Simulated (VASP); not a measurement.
# BaZnSbF (P4/nmm) in VASP: electric field gradients with PBE

Aim: the electric field gradients of BaZnSbF with PBE.

All numbers are computed with VASP 6.6.1; they aren't measurements. Logs are shortened: lines on timing, memory, paths and dates and some standing lists are left out, and cuts for length are marked.

## (1) The cell of the first run

It takes space group P4/nmm (No. 129, tetragonal). The conventional cell has a = 4.438 Å, b = 4.438 Å, c = 9.779 Å, α = 90.00°, β = 90.00°, γ = 90.00°. Within 3.7 Å of Ba (site symmetry 4mm) lie 4 F at 2.66 Å and 4 Sb at 3.62 Å. Within 3.6 Å of Zn (site symmetry -4m2) lie 4 Sb at 2.75 Å and 4 Zn at 3.14 Å. Within 3.7 Å of Sb (site symmetry 4mm) lie 4 Zn at 2.75 Å and 4 Ba at 3.62 Å. F (site symmetry -4m2) has 4 Ba at 2.66 Å and 4 F at 3.14 Å within 3.5 Å.

## (2) Electric field gradients, PBE

File INCAR:

```
SYSTEM = BaZnSbF
PREC = Accurate ; ENCUT = 520
EDIFF = 1E-8 ; ISMEAR = -1
SIGMA = 0.05 ; LREAL = .False.
LASPH = .True. ; NELM = 60
ALGO = Normal ; ISIF = 2
LWAVE = .False. ; LCHARG = .False.
GGA = PE ; LEFG = .True.
NBANDS = 44
```

File KPOINTS:

```
regular mesh
0
Gamma
  8 8 4
  0 0 0
```

File POSCAR:

```
BaZnSbF
1.0
    4.4383500000      0.0000000000      0.0000000000
    0.0000000000      4.4383500000      0.0000000000
    0.0000000000      0.0000000000      9.7789100000
Ba Zn Sb F
2 2 2 2
Direct
    0.0000000000      0.5000000000      0.3507900000
    0.5000000000      0.0000000000      0.6492100000
    0.5000000000      0.5000000000      0.0000000000
    0.0000000000      0.0000000000      0.0000000000
    0.5000000000      0.0000000000      0.1660400000
    0.0000000000      0.5000000000      0.8339600000
    0.5000000000      0.5000000000      0.5000000000
    0.0000000000      0.0000000000      0.5000000000
```

Potentials or basis: VASP PAW PBE potentials, release 64 (Ba_sv, Zn, Sb, F).

Run with:

```console
$ cat potpaw_PBE.64/Ba_sv/POTCAR potpaw_PBE.64/Zn/POTCAR potpaw_PBE.64/Sb/POTCAR potpaw_PBE.64/F/POTCAR > POTCAR
$ mpirun -np 1 vasp_std > vasp.out
```

OUTCAR:

```text
SYSTEM = BaZnSbF
   PREC = Accurate
   ENCUT = 520
   EDIFF = 1E-8
   ISMEAR = -1
   LREAL = .False.
   LASPH = .True.
   NELM = 60
   ISIF = 2
   GGA = PE

 ion  position               nearest neighbor table
   1  0.000  0.500  0.351-   7 2.66   8 2.66   8 2.66   7 2.66   5 3.62   5 3.62   5 3.62   5 3.62
                             2 4.29   2 4.29   2 4.29   2 4.29
   2  0.500  0.000  0.649-   7 2.66   8 2.66   7 2.66   8 2.66   6 3.62   6 3.62   6 3.62   6 3.62
                             1 4.29   1 4.29   1 4.29   1 4.29
   3  0.500  0.500  0.000-   5 2.75   6 2.75   5 2.75   6 2.75
   4  0.000  0.000  0.000-   5 2.75   6 2.75   6 2.75   5 2.75
   5  0.500  0.000  0.166-   3 2.75   4 2.75   3 2.75   4 2.75   1 3.62   1 3.62   1 3.62   1 3.62

   6  0.000  0.500  0.834-   3 2.75   4 2.75   4 2.75   3 2.75   2 3.62   2 3.62   2 3.62   2 3.62

   7  0.500  0.500  0.500-   1 2.66   2 2.66   2 2.66   1 2.66
   8  0.000  0.000  0.500-   1 2.66   2 2.66   1 2.66   2 2.66

  LATTYP: Found a simple tetragonal cell.
 ALAT       =     4.4383500000
 C/A-ratio  =     2.2032759922

  Lattice vectors:

 A1 = (   4.4383500000,   0.0000000000,   0.0000000000)
 A2 = (   0.0000000000,   4.4383500000,   0.0000000000)
 A3 = (   0.0000000000,   0.0000000000,   9.7789100000)

Analysis of symmetry for initial positions (statically):
=====================================================================
 Subroutine PRICEL returns:
 Original cell was already a primitive cell.

 Routine SETGRP: Setting up the symmetry group for a
 simple tetragonal supercell.

 Subroutine GETGRP returns: Found 16 space group operations
 (whereof  8 operations were pure point group operations)
 out of a pool of 16 trial point group operations.

The static configuration has the point symmetry D_2d.
 The point group associated with its full space group is D_4h.

Analysis of symmetry for dynamics (positions and initial velocities):
=====================================================================
 Subroutine PRICEL returns:
 Original cell was already a primitive cell.

 Routine SETGRP: Setting up the symmetry group for a
 simple tetragonal supercell.

 Subroutine GETGRP returns: Found 16 space group operations
 (whereof  8 operations were pure point group operations)
 out of a pool of 16 trial point group operations.

The dynamic configuration has the point symmetry D_2d.
 The point group associated with its full space group is D_4h.

 Subroutine INISYM returns: Found 16 space group operations
 (whereof  8 operations are pure point group operations),
 and found     1 'primitive' translations

----------------------------------------------------------------------------------------

                                     Primitive cell

  volume of cell :     192.6343

  direct lattice vectors                    reciprocal lattice vectors
     4.438350000  0.000000000  0.000000000     0.225308955  0.000000000  0.000000000
     0.000000000  4.438350000  0.000000000     0.000000000  0.225308955  0.000000000
     0.000000000  0.000000000  9.778910000     0.000000000  0.000000000  0.102260886

  length of vectors
     4.438350000  4.438350000  9.778910000     0.225308955  0.225308955  0.102260886

  position of ions in fractional coordinates (direct lattice)
     0.000000000  0.500000000  0.350790000
     0.500000000  0.000000000  0.649210000
     0.500000000  0.500000000  0.000000000
     0.000000000  0.000000000  0.000000000
     0.500000000  0.000000000  0.166040000
     0.000000000  0.500000000  0.833960000
     0.500000000  0.500000000  0.500000000
     0.000000000  0.000000000  0.500000000

  ion indices of the primitive-cell ions
   primitive index   ion index
                 1           1
                 2           2
                 3           3
                 4           4
                 5           5
                 6           6
                 7           7
                 8           8

[... 77 lines left out ...]
   ISIF   =      2    stress and relaxation
   ISYM   =      2    0-nonsym 1-usesym 2-fastsym
   POTIM  = 0.5000    time-step for ionic-motion
   TEBEG  =    0.0;   TEEND  =   0.0 temperature during run
   PSTRESS=    0.0 pullay stress
   NELECT =      68.0000    total number of electrons
   NUPDOWN=      -1.0000    fix difference up-down
   EMIN   =  10.00;   EMAX   =-10.00  energy-range for DOS
   EFERMI =   0.00;   METHOD = LEGACY
   ISMEAR =    -1;   SIGMA  =   0.05  broadening in eV -4-tet -1-fermi 0-gaus
   EFERMI_NEDOS =   21; number of points for ismear=-14 and -15
   IALGO  =     38    algorithm
   IMIX   =      4    mixing-type and parameters
     AMIX     =   0.40;   BMIX     =  1.00
     AMIX_MAG =   1.60;   BMIX_MAG =  1.00
  volume/ion in A,a.u.               =      24.08       162.50
  Fermi-wavevector in a.u.,A,eV,Ry     =   1.157000  2.186413 18.213419  1.338649
  Thomas-Fermi vector in A             =   2.293615
   LORBIT       =      0    0 simple, 1 ext, 2 COOP (PROOUT), +10 PAW based schemes
   GGA     = PE    functional components
   LHFCALC =     F    Hartree Fock is set to
   AEXX    =    0.0000 exact exchange contribution
   IVDW    =     0    specifies the selected vdW correction
   LEPSILON=     F    determine dielectric tensor
   LRPA    =     F    only Hartree local field effects (RPA)
 non-spin polarized calculation
  energy-cutoff  :      520.00
  volume of cell :      192.63
 maximum number of plane-waves:      5232
 NGX is ok and might be reduce to    36

 number of electron      67.9999972 magnetization

 Free energy of the ion-electron system (eV)
  ---------------------------------------------------
  ext. energy  EPLUGINS =         0.00000000
  ---------------------------------------------------
  free energy    TOTEN  =       -32.17672658 eV

  energy without entropy =      -32.17096943  energy(sigma->0) =      -32.17384801

 E-fermi :   4.1288     XC(G=0):  -9.4582

 val. band max:        4.0900716182   @ k =   0.0000   0.0000   0.0000
 cond. band min:       4.2620788436   @ k =   0.1250   0.0000   0.0000
 fundamental gap:      0.1720072254
 Fermi energy:         4.1288214609

 k-point     1 :       0.0000    0.0000    0.0000
  band No.  band energies     occupation
      1     -24.0357      2.00000
      2     -23.8625      2.00000
      3     -19.9919      2.00000
      4     -19.9719      2.00000
      5      -9.2343      2.00000
      6      -9.2343      2.00000
[... 1117 lines left out ...]
     43       8.7845      0.00000
     44       8.7846      0.00000

 [... further k-points ...]

------------------------ aborting loop because EDIFF is reached ----------------------------------------

  FORCE on cell =-STRESS in cart. coord.  units (eV):
  Direction    XX          YY          ZZ          XY          YZ          ZX
  --------------------------------------------------------------------------------------
  -------------------------------------------------------------------------------------
  Total        2.5096984      2.5096984      2.3355821      0.0000000      0.0000000      0.0000000
  in kB       20.8736581     20.8736581     19.4254990      0.0000000      0.0000000      0.0000000
  external PRESSURE =      20.3909384 kB  Pullay stress =       0.0000000 kB

 VOLUME and BASIS-vectors are now :
 -----------------------------------------------------------------------------
  energy-cutoff  :      520.00
  volume of cell :      192.63
      direct lattice vectors                 reciprocal lattice vectors
     4.438350000  0.000000000  0.000000000     0.225308955  0.000000000  0.000000000
     0.000000000  4.438350000  0.000000000     0.000000000  0.225308955  0.000000000
     0.000000000  0.000000000  9.778910000     0.000000000  0.000000000  0.102260886

 POSITION                                       TOTAL-FORCE (eV/Angst)
 -----------------------------------------------------------------------------------
      0.00000      2.21917      3.43034        -0.000000     -0.000000     -0.236905
      2.21917      0.00000      6.34857        -0.000000      0.000000      0.236905
      2.21917      2.21917      0.00000        -0.000000      0.000000      0.000000
      0.00000      0.00000      0.00000        -0.000000     -0.000000      0.000000
      2.21917      0.00000      1.62369        -0.000000     -0.000000      0.136742
      0.00000      2.21917      8.15522         0.000000      0.000000     -0.136742
      2.21917      2.21917      4.88945        -0.000000      0.000000      0.000000
      0.00000      0.00000      4.88945         0.000000     -0.000000      0.000000
 -----------------------------------------------------------------------------------
    total drift:                                0.000000      0.000000      0.000000

  FREE ENERGIE OF THE ION-ELECTRON SYSTEM (eV)
  ---------------------------------------------------
  free  energy   TOTEN  =       -32.1767265820 eV

  energy  without entropy=      -32.1709694295  energy(sigma->0) =      -32.17384801

 Electric field gradients (V/A^2)
---------------------------------------------------------------------
 ion       V_xx      V_yy      V_zz      V_xy      V_xz      V_yz
---------------------------------------------------------------------
   1     -17.789   -17.789    35.577     0.000     0.000     0.000
   2     -17.789   -17.789    35.577     0.000     0.000     0.000
   3       5.837     5.837   -11.673    -0.000    -0.000    -0.000
   4       5.837     5.837   -11.673    -0.000    -0.000    -0.000
   5      18.617    18.617   -37.234     0.000     0.000    -0.000
   6      18.617    18.617   -37.234     0.000     0.000    -0.000
   7      -0.781    -0.781     1.562    -0.000    -0.000    -0.000
   8      -0.781    -0.781     1.562    -0.000    -0.000     0.000
---------------------------------------------------------------------

 Electric field gradients after diagonalization (V/A^2)
 (convention: |V_zz| > |V_xx| > |V_yy|)
----------------------------------------------------------------------
 ion       V_xx      V_yy      V_zz     asymmetry (V_yy - V_xx)/ V_zz
----------------------------------------------------------------------
   1     -17.789   -17.789    35.577       0.000
   2     -17.789   -17.789    35.577       0.000
   3       5.837     5.837   -11.673       0.000
   4       5.837     5.837   -11.673       0.000
   5      18.617    18.617   -37.234       0.000
   6      18.617    18.617   -37.234       0.000
   7      -0.781    -0.781     1.562       0.000
   8      -0.781    -0.781     1.562       0.000
----------------------------------------------------------------------

           NMR quadrupolar parameters

 Cq : quadrupolar parameter    Cq=e*Q*V_zz/h
 eta: asymmetry parameters     (V_yy - V_xx)/ V_zz
 Q  : nuclear electric quadrupole moment in mb (millibarn)
----------------------------------------------------------------------
 ion       Cq(MHz)       eta       Q (mb)
----------------------------------------------------------------------
   1       0.086       0.000       1.000
   2       0.086       0.000       1.000
   3      -0.028       0.000       1.000
   4      -0.028       0.000       1.000
   5      -0.090       0.000       1.000
   6      -0.090       0.000       1.000
   7       0.004       0.000       1.000
   8       0.004       0.000       1.000
----------------------------------------------------------------------
```

It took 15 min on 1 thread of Intel Xeon (Emerald Rapids), shared host; peak memory 0.56 GiB.

Results:

| Quantity | Value |
| --- | --- |
| Free energy | -32.1767 eV |
| Pressure | 2.0 GPa |
| Largest force | 0.237 eV/Å |
| Band gap on the k mesh | zero (bands 34 and 35 overlap by 0.01 eV) |
| Largest electric field gradient by atom | Ba +35.6; Zn -11.7; Sb -37.2; F +1.6 V/Å² |

Forces in eV/Å, atoms in the order of the input:
```
Ba   0.000  0.000 -0.237
Ba   0.000  0.000  0.237
Zn   0.000  0.000  0.000
Zn   0.000  0.000  0.000
Sb   0.000  0.000  0.137
Sb   0.000  0.000 -0.137
F    0.000  0.000  0.000
F    0.000  0.000  0.000
```

Electric field gradients, principal values (V/Å²):
```
atom    least   middle  greatest (by size)
1 Ba  -17.789  -17.789              35.577
2 Ba  -17.789  -17.789              35.577
3 Zn    5.837    5.837             -11.673
4 Zn    5.837    5.837             -11.673
5 Sb   18.617   18.617             -37.234
6 Sb   18.617   18.617             -37.234
 7 F   -0.781   -0.781               1.562
 8 F   -0.781   -0.781               1.562
```

Caveat: semilocal functionals underestimate gaps, and a narrow one can read as zero; without QUAD_EFG the Cq values of the log hold for a quadrupole moment of 1 mb, not for the nuclei; spin-orbit coupling is left out, which moves the levels of the heavy elements.

The gap in the log of VASP goes by the Fermi energy; the results here count the filled bands.